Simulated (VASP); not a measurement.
# BiSb: single point with LDA

The system is BiSb.

```
Sb Bi
1.0
     2.21973    1.28156    3.68386
    -2.21973    1.28156    3.68386
     0.00000   -2.56312    3.68386
Sb Bi
1 1
Cartesian
  0.0000 0.0000 8.1926
  0.0000 0.0000 2.6134
```

This cell differs from its parent crystal: atoms shifted along a free coordinate, c/a of the conventional cell at fixed volume 2.4894.

```yaml
Program: VASP 6.6.1
Task: single point
Functional: LDA
Potentials_or_basis: VASP PAW LDA potentials, release 64 (Sb, Bi_d)
Cutoff: 500 eV
k_mesh: 9 × 9 × 9
Occupations: gaussian, width 0.03 eV
Spin: no spin polarisation
Dipole_correction: no
Further_INCAR_settings: ALGO = Normal; EDIFF = 1e-06; NBANDS = 17
```

```json
{
  "Pressure": "-1.5 GPa",
  "Largest force": "0.176 eV/Å",
  "Band gap on the k mesh": "zero (bands 10 and 11 overlap by 0.10 eV)"
}
```

Forces in eV/Å, atoms in the order of the input:
```
Sb   0.000  0.000  0.176
Bi   0.000  0.000 -0.176
```

Levels at points of the mesh, in eV from the Fermi level:
```tsv
k point	band 8	band 9	band 10	band 11	band 12	band 13
(0.00, 0.00, 0.00)	-1.63	-1.46	-1.46	3.21	3.21	3.26
```

Wall time 45 s on 1 thread of Intel Xeon 8481C, on a shared host, peak memory 0.23 GiB.

Caveat: spin-orbit coupling is left out, which moves the levels of the heavy elements.
